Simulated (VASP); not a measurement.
# Ru64C (a cell with a defect) in VASP: a series of runs, part 2 of 2

VASP 6.6.1. Earlier steps stand in the parts before.

**3. Single point, PBE**

Contents of INCAR:

```
PREC = Accurate
ENCUT = 520
EDIFF = 1E-7
ISMEAR = 1
SIGMA = 0.1
LREAL = Auto
LASPH = T
NELM = 100
ALGO = Normal
ISIF = 2
LWAVE = F
LCHARG = F
GGA = PE
NBANDS = 488
KPAR = 4
```

Contents of KPOINTS:

```
regular mesh
0
Gamma
  2 2 3
```

Contents of POSCAR:

```
Ru64C
1.0
   -8.1680145200      4.7158052700      8.5740128100
    8.1680145200     -4.7158052700      8.5740128100
    2.7226714400      4.7158053800     -8.5740128100
Ru C
64 1
Direct
    0.2281159312      0.1447916371      0.2497352541
    0.2261389157      0.3949396166     -0.0058521848
    0.4790765906      0.1467548131      0.0010225634
    0.4760364489      0.3876031241      0.2343179100
    0.0213402059      0.1038501890      0.2500262242
    0.0217012078      0.3533997405      0.0005434254
    0.2681400029      0.0989862802     -0.0057678413
    0.2580905219      0.3460974561      0.2339915402
    0.2297577234      0.1463391218      0.7512740314
    0.2272568506      0.3952401865      0.5002027248
    0.4779064811      0.1434689948      0.5001313137
    0.4785612775      0.3950565810      0.7507195117
    0.0217016484      0.1045097856      0.7515265716
    0.0207596865      0.3538897911      0.5005585500
    0.2711556901      0.1036055539      0.5002946463
    0.2712082311      0.3537676657      0.7497523608
    0.2299872253      0.6461781113      0.2514132959
    0.2294430834      0.8959851266      0.0004116963
    0.4779241021      0.6460466632      0.0025697115
    0.4787725513      0.8959609393      0.2495748031
    0.0212098225      0.6034237223      0.2498452082
    0.0244770929      0.8558983697      0.0022110410
    0.2707178288      0.6040226249     -0.0000662636
    0.2706852543      0.8529757005      0.2493922587
    0.2285659002      0.6456845742      0.7501873287
    0.2290928511      0.8960167568      0.5004738489
    0.4753673409      0.6530878842      0.5000203115
    0.4785784157      0.8948958741      0.7487645863
    0.0218531520      0.6041333461      0.7501764222
    0.0210334498      0.8541666794      0.5004256716
    0.2679223774      0.6045770679      0.5001487070
    0.2716421827      0.8539755761      0.7509016171
    0.7286111431      0.1456649738      0.2495460029
    0.7295441154      0.3956286877      0.0005267110
    0.9758146504      0.1437684034     -0.0017439390
    0.9784116247      0.3955225432      0.2502933227
    0.5216557295      0.1047319654      0.2516882314
    0.5223214342      0.3536112794     -0.0020927999
    0.7708252065      0.1036681037      0.0000422024
    0.7716782168      0.3539506516      0.2502838968
    0.7295588683      0.1466703037      0.7510628089
    0.7323339172      0.3950803378      0.5003094069
    0.9792448243      0.1454951381      0.5000418054
    0.9790100781      0.3961980650      0.7505822976
    0.5214800855      0.1036898787      0.7508718991
    0.5248199147      0.3465367396      0.5003304999
    0.7711757320      0.1036179673      0.4999694400
    0.7702713329      0.3534938316      0.7490689667
    0.7290488162      0.6458814467      0.2507049773
    0.7321358200      0.9006857414      0.0062724403
    0.9785797312      0.6462644015     -0.0000736636
    0.9785326506      0.8951297405      0.2489265400
    0.5217104015      0.6045934842      0.2497487456
    0.5211882430      0.8528873132     -0.0005864908
    0.7741380100      0.6046965304      0.0063094158
    0.7704950565      0.8533335661      0.2491927011
    0.7422223006      0.6535159246      0.7664868910
    0.7291078513      0.8960357281      0.5001689364
    0.9794971012      0.6457519393      0.4998863645
    0.9789075907      0.8957982407      0.7504182646
    0.5242206566      0.6120494343      0.7661568113
    0.5223906183      0.8562355233      0.5003695811
    0.7729964965      0.6044064044      0.5002411603
    0.7721627031      0.8548799723      0.7507671010
    0.5002331382      0.4999950710      0.5004153334
```

Potentials or basis: VASP PAW PBE potentials, release 64 (Ru_pv, C).

Command:

```
cat potpaw_PBE.64/Ru_pv/POTCAR potpaw_PBE.64/C/POTCAR > POTCAR
mpirun -np 8 vasp_std > vasp.out
```

Run time: 40 min. Hardware: 8 MPI ranks of Intel Xeon 6975P-C (Granite Rapids), shared host; peak memory 1.6 GiB.

It converged, with:

* Free energy: -598.6928 eV
* Pressure: 2.8 GPa
* Largest force: 0.021 eV/Å
* Band gap on the k mesh: zero (bands 450 and 451 overlap by 0.21 eV)

Forces in eV/Å, atoms in the order of the input:
```
Ru   0.001  0.001  0.002
Ru   0.002  0.000 -0.001
Ru  -0.001  0.001 -0.002
Ru  -0.008 -0.006  0.010
Ru   0.000  0.002 -0.001
Ru  -0.001 -0.001  0.001
Ru  -0.001 -0.001  0.001
Ru   0.004 -0.012 -0.011
Ru  -0.002  0.000  0.000
Ru  -0.002  0.001  0.002
Ru   0.000 -0.002  0.000
Ru  -0.001 -0.003  0.002
Ru  -0.001 -0.001  0.002
Ru   0.000  0.001  0.001
Ru   0.003 -0.001 -0.002
Ru   0.000 -0.002 -0.001
Ru   0.001 -0.002  0.002
Ru  -0.001  0.001 -0.002
Ru  -0.001  0.001  0.002
Ru  -0.002  0.000 -0.001
Ru   0.001  0.003  0.004
Ru   0.001 -0.003 -0.004
Ru   0.001 -0.001  0.000
Ru   0.001  0.002  0.003
Ru  -0.002  0.002  0.002
Ru  -0.001  0.000 -0.001
Ru   0.013 -0.004  0.016
Ru   0.002 -0.001  0.004
Ru  -0.001  0.000  0.000
Ru   0.000  0.000 -0.001
Ru  -0.001  0.000 -0.004
Ru   0.000 -0.002  0.001
Ru  -0.001  0.002 -0.001
Ru   0.000  0.001 -0.002
Ru   0.000  0.002  0.001
Ru   0.000 -0.001  0.001
Ru  -0.001  0.001  0.002
Ru  -0.001  0.001 -0.001
Ru   0.002 -0.001  0.001
Ru   0.000 -0.002  0.002
Ru  -0.001  0.000  0.000
Ru  -0.001 -0.001  0.001
Ru   0.002  0.000 -0.001
Ru  -0.002  0.000 -0.001
Ru   0.001  0.001  0.001
Ru  -0.006  0.008 -0.011
Ru   0.003 -0.001 -0.001
Ru  -0.002  0.001 -0.001
Ru   0.001  0.001  0.003
Ru  -0.001 -0.002  0.001
Ru   0.000  0.002 -0.002
Ru   0.000  0.002  0.002
Ru   0.002  0.002 -0.003
Ru   0.005  0.000  0.000
Ru   0.000 -0.002  0.000
Ru   0.001  0.001 -0.001
Ru   0.003  0.015  0.015
Ru  -0.001  0.001  0.002
Ru   0.001 -0.002 -0.001
Ru  -0.001 -0.001  0.002
Ru   0.011  0.009 -0.013
Ru  -0.001  0.001 -0.005
Ru   0.002  0.000 -0.003
Ru  -0.003 -0.002 -0.004
C   -0.016 -0.006 -0.006
```

Stress tensor (GPa, compression positive):
```
 2.93 -0.39 -0.06
-0.39  2.50  0.00
-0.06  0.00  2.84
```

Levels at points of the mesh, in eV from the Fermi level:
```csv
k point,band 447,band 448,band 449,band 450,band 451,band 452,band 453,band 454
"(0.00, 0.00, 0.00)",-0.16,-0.14,-0.12,-0.10,-0.09,-0.05,-0.05,-0.04
"(0.50, 0.00, 0.00)",-0.20,-0.18,-0.16,-0.01,0.01,0.04,0.10,0.12
"(0.00, 0.50, 0.00)",-0.20,-0.18,-0.06,-0.02,0.03,0.05,0.09,0.11
"(0.50, 0.50, 0.00)",-0.35,-0.30,-0.28,-0.25,0.05,0.12,0.22,0.25
```

Caveat: the k points lie up to 0.38 Å⁻¹ apart.
